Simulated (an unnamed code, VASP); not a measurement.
## One calculation of SnO2, two programs

```xyz
6
Lattice="4.5822 0.0000 0.0000 0.0000 4.5822 0.0000 0.0000 0.0000 3.0242" Properties=species:S:1:pos:R:3 pbc="T T T"
Sn    0.0000    0.0000    0.0000
Sn    2.2911    2.2911    1.5121
O     1.3976    1.3976    0.0000
O     3.1846    3.1846    0.0000
O     3.6886    0.8935    1.5121
O     0.8935    3.6886    1.5121
```

Alike in both runs: task relaxation of cell and atoms; functional PBE; k mesh 7 × 7 × 11; occupations fermi-dirac, width 0.05 eV; no spin polarisation.

```csv
,VASP,unnamed code
version,VASP 6.6.1,unnamed code
potentials or method,"VASP PAW PBE potentials, release 64 (Sn_d, O)","PAW with the unnamed code's default frozen-core files, scalar-relativistic"
plane-wave cutoff (eV),600,420
valence electrons in the cell,52,52
```

The unnamed code gave:

- relaxed volume (Å³/atom): 12.58
- relaxed cell length with the largest relative difference (Å): 3.238

**Question.** Which values does VASP return?

**Answer.** Relaxed volume (Å³/atom): 12.62; relaxed cell length with the largest relative difference (Å): 3.242.

Noted on VASP's run: the volume moved by over 15 %.

Run times:

- unnamed code: 67 s of wall time on 2 threads of an Intel Xeon at 2.5 GHz (Skylake/Cascade Lake), started by `dft run input.yaml --threads 2 --pin off --max-ram 5120MiB --backend cpu --events-out ev --progress --plain --runs-dir out`.

Each run was timed once on a host shared with other jobs, which can slow it. The unnamed code's time covers its whole relaxation, of 10 steps. The unnamed code was a development build.
